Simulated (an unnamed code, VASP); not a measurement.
One calculation of TaVBr3, two programs

Contents of INCAR:

```
ALGO = Normal
EDIFF = 1E-6
ENCUT = 500
GGA = PE
GGA_COMPAT = F
ISIF = 2
ISMEAR = 0
ISPIN = 2
LASPH = T
LCHARG = T
LELF = T
LMAXMIX = 4
LORBIT = 11
LREAL = F
LVHAR = T
LWAVE = F
MAGMOM = 0 2 0 0 0
NBANDS = 36
NELM = 200
PREC = Accurate
SIGMA = 0.1
```

The input KPOINTS:

```
k-points
0
Gamma
  4 4 4
```

File POSCAR:

```
TaVBr3
1.0
    4.8505754600      0.0000000000      0.0000000000
    0.0000000000      4.8505754600      0.0000000000
    0.0000000000      0.0000000000      4.8505754600
Ta V Br
1 1 3
Direct
    0.0000000000      0.0000000000      0.0000000000
    0.5000000000      0.5000000000      0.5000000000
    0.0000000000      0.0000000000      0.5000000000
    0.5000000000      0.0000000000      0.0000000000
    0.0000000000      0.5000000000      0.0000000000
```

Input for the unnamed code:

```yaml
crystal:
  lattice:
    - [4.85057546, 0.0, 0.0]
    - [0.0, 4.85057546, 0.0]
    - [0.0, 0.0, 4.85057546]
  atoms:
    - { symbol: Ta, position: [0.0, 0.0, 0.0] }
    - { symbol: V, position: [0.5, 0.5, 0.5], spin: 2.0 }
    - { symbol: Br, position: [0.0, 0.0, 0.5] }
    - { symbol: Br, position: [0.5, 0.0, 0.0] }
    - { symbol: Br, position: [0.0, 0.5, 0.0] }
basis:
  ecutwfc: 420
kpoints:
  mp_grid: { grid: [4, 4, 4] }
hamiltonian:
  xc: pbe
scf:
  occupations: { method: gaussian, width: 0.1 }
  lower_state_search: "off"
output:
  forces: true
  stress: true
  eigenvalues: true
  populations: true
magnetization:
  spin_polarized: true
```

Change from the starting cell: species swapped into the TlCuF3 type (Pm-3m, No. 221).

Alike in both runs: task single point; functional PBE; k mesh 4 × 4 × 4; occupations gaussian, width 0.1 eV; collinear spin.

```csv
,VASP,unnamed code
version,VASP 6.6.1,unnamed code
potentials or method,"VASP PAW PBE potentials, release 64 (Ta_sv_GW, V_sv, Br)","scalar-relativistic, plane waves, PAW"
plane-wave cutoff (eV),500,420
valence electrons in the cell,47,47
```

```csv
,VASP,unnamed code,unnamed code less VASP
gap on the k mesh at the Fermi level (eV),none,none,-
pressure (GPa),14.2,14.3,+0.12
net moment per atom (μB),0.74,0.74,+0.001
size of the moment on the site where the two differ most (μB),3.29,3.64,+0.357
```

Site moments also hang on the region over which each program counts them. A gap of «none» marks a metal or a gap that the smearing closes.

Spin-orbit coupling is off throughout.

Time and hardware:

|  | unnamed code | VASP |
| --- | --- | --- |
| wall time | 13 s | not given |
| run on | 1 thread | 1 core |
| processor | Arm Neoverse V1 | AMD EPYC 7R43 (Zen 3) |
| launch command | `dft run input.yaml --threads 1 --pin off --max-ram 2048MiB --backend cpu --events-out ev --progress --plain --runs-dir out` | `mpirun -np 1 vasp_std > vasp.out` |

Each time is that of a single run on a shared host, so it is rough. A time includes anything else that the run computed. The unnamed code was a development build. These times show the scale of the cost.
